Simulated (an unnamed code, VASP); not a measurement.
AlP: VASP beside the unnamed code

Contents of INCAR:

```
SYSTEM = AlP
PREC     = Accurate       ! precision mode
ENCUT    = 500            ! plane-wave cutoff, eV
EDIFF    = 1E-6           ! SCF threshold, eV
ISMEAR   = 0              ! smearing method
SIGMA    = 0.01           ! smearing width, eV
LREAL    = .False.        ! projectors in reciprocal space
LASPH    = .True.         ! aspherical terms in the spheres
NELM     = 120            ! most SCF steps
ALGO     = Normal         ! electronic algorithm
ISIF     = 2              ! what is computed and relaxed
LWAVE    = .False.        ! write WAVECAR
LCHARG   = .False.        ! write CHGCAR
GGA      = CA             ! functional
NBANDS   = 11             ! bands
GGA_COMPAT= .False.
```

The input KPOINTS:

```
regular mesh
0
Gamma
  8 8 8
  0 0 0
```

POSCAR

```
AlP
1.0
    0.0000000000      2.7169259382      2.7169259382
    2.7169259382      0.0000000000      2.7169259382
    2.7169259382      2.7169259382      0.0000000000
Al P
1 1
Direct
    0.0018403152      0.0018403152      0.0018403152
    0.7500000000      0.7500000000      0.7500000000
```

Input for the unnamed code:

```yaml
crystal:
  lattice:
    - [0.0, 2.71692593824, 2.71692593824]
    - [2.71692593824, 0.0, 2.71692593824]
    - [2.71692593824, 2.71692593824, 0.0]
  atoms:
    - { symbol: Al, position: [0.001840315163, 0.001840315163, 0.001840315163] }
    - { symbol: P, position: [0.75, 0.75, 0.75] }
kpoints:
  mp_grid: { grid: [8, 8, 8] }
scf:
  occupations: { method: fixed }
  convergence: { dr2_threshold: 1.0e-10 }
hamiltonian:
  xc: lda
  pseudopotentials: { kind: all_electron, lapw: { basis_error: 0.0005 } }
output:
  forces: true
  stress: true
  eigenstates:
    kpoints:
      - [0.0, 0.0, 0.0]
      - [0.0, -0.5, -0.5]
      - [-0.5, 0.0, -0.5]
      - [-0.5, -0.5, 0.0]
      - [0.0, 0.5, 0.0]
      - [0.5, 0.0, 0.0]
      - [0.0, 0.0, 0.5]
      - [0.5, 0.5, 0.5]
  eigenvalues: true
```

Change from the starting cell: atom 1 moved by [0.01, 0.01, 0.01] A.

Alike in both runs: task single point; functional LDA; k mesh 8 × 8 × 8; no spin polarisation.

|  | VASP | unnamed code |
| --- | --- | --- |
| version | VASP 6.6.1 | unnamed code |
| potentials or method | VASP PAW LDA potentials, release 64 (Al, P), cutoff 500 eV | all-electron LAPW, scalar-relativistic |
| occupations | gaussian, width 0.01 eV | fixed |

|  | VASP | unnamed code | unnamed code less VASP |
| --- | --- | --- | --- |
| gap on the k mesh at the Fermi level (eV) | 1.36 | 1.36 | +0.005 |
| pressure (GPa) | 0.1 | 0.0 | -0.09 |
| traceless stress, the component that is largest in VASP (GPa) | -0.34 | -0.34 | +0.003 |
| rms of the force components (eV/Å) | 0.100 | 0.100 | -0.0002 |

LDA's correlation is that of Perdew and Zunger in VASP and of Perdew and Wang (1992) in the unnamed code. Atom by atom the forces differ by 0.000 eV/Å (rms over components). The unnamed code ran all-electron here, and VASP with PAW potentials.

Run times:

- unnamed code: 14 s of wall time on 1 thread of an Arm Neoverse V2, started by `dft run input.yaml --threads 1 --pin off --max-ram 3072MiB --backend cpu --events-out ev --progress --plain --runs-dir out`.

Each time is that of a single run on a shared host, so it is rough. A run may also have computed things that aren't shown. The unnamed code was a development build.
